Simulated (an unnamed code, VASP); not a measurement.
## Two plane-wave programs on LiF

```
Li F
1.0
     0.00000    1.99487    1.99487
     1.99487    0.00000    1.99487
     1.99487    1.99487    0.00000
Li F
1 1
Direct
  0.00000 0.00000 0.00000
  0.50000 0.50000 0.50000
```

Alike in both runs: task single point; functional LDA; k mesh 10 × 10 × 10; no spin polarisation.

|  | VASP | unnamed code |
| --- | --- | --- |
| version | VASP 6.6.1 | unnamed code |
| potentials or method | VASP PAW LDA potentials, release 64 (Li_sv, F) | plane waves, PAW |
| plane-wave cutoff (eV) | 750 | 420 |
| occupations | gaussian, width 0.01 eV | fixed |
| valence electrons in the cell | 10 | 10 |

VASP gave:

```
gap on the k mesh at the Fermi level (eV) : 9.09
pressure (GPa)                            : -5.2
```

Question: What did the unnamed code give for the same quantities?

Answer: gap on the k mesh at the Fermi level (eV): 9.10; pressure (GPa): -4.7.

LDA's correlation is that of Perdew and Zunger in VASP and of Perdew and Wang (1992) in the unnamed code.

Run times:

|  | VASP | unnamed code |
| --- | --- | --- |
| wall time | not given | 0.95 s |
| run on | 1 core | 1 thread |
| processor | Intel Xeon Platinum 8488C (Sapphire Rapids) | Arm Neoverse V1 |
| launch command | `mpirun -np 1 vasp_std > vasp.out` | `dft run input.yaml --threads 1 --pin off --max-ram 2304MiB --backend cpu --events-out ev --progress --plain --runs-dir out` |

Each run was timed once on a shared host, so it is rough. A time includes anything else that the run computed. The unnamed code was a development build. These times show the scale of the cost.
